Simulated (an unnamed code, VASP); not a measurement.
La5Mg in VASP and in the unnamed code

```xyz
6
Lattice="6.3440 0.0000 0.0000 -3.1720 5.4941 0.0000 0.0000 0.0000 5.7471" Properties=species:S:1:pos:R:3 pbc="T T T"
La    0.0000    3.6627    2.8735
La   -2.1839    3.7826    0.0000
La    4.3678    0.0000    0.0000
La    0.9881    1.7115    0.0000
La    3.1720    1.8314    2.8735
Mg    0.0000    0.0000    2.8735
```

Alike in both runs: task single point; functional LDA; k mesh 4 × 4 × 4; occupations methfessel-paxton of order 1, width 0.05 eV; no spin polarisation.

```csv
,VASP,unnamed code
version,VASP 6.6.1,unnamed code
potentials or method,"VASP PAW LDA potentials, release 64 (La, Mg), cutoff 520 eV","plane waves, PAW"
valence electrons in the cell,57,65
```

The unnamed code gave:

- pressure (GPa): -2.4
- traceless stress, the component that is largest in VASP (GPa): 0.70

Which values does VASP return?

Pressure (GPa): -2.5; traceless stress, the component that is largest in VASP (GPa): 0.70.

LDA's correlation is that of Perdew and Zunger in VASP and of Perdew and Wang (1992) in the unnamed code. VASP's potentials hold 57 valence electrons a cell and the unnamed code's 65, so a difference there can come from the potentials and not from the codes.

Spin-orbit coupling is off throughout.
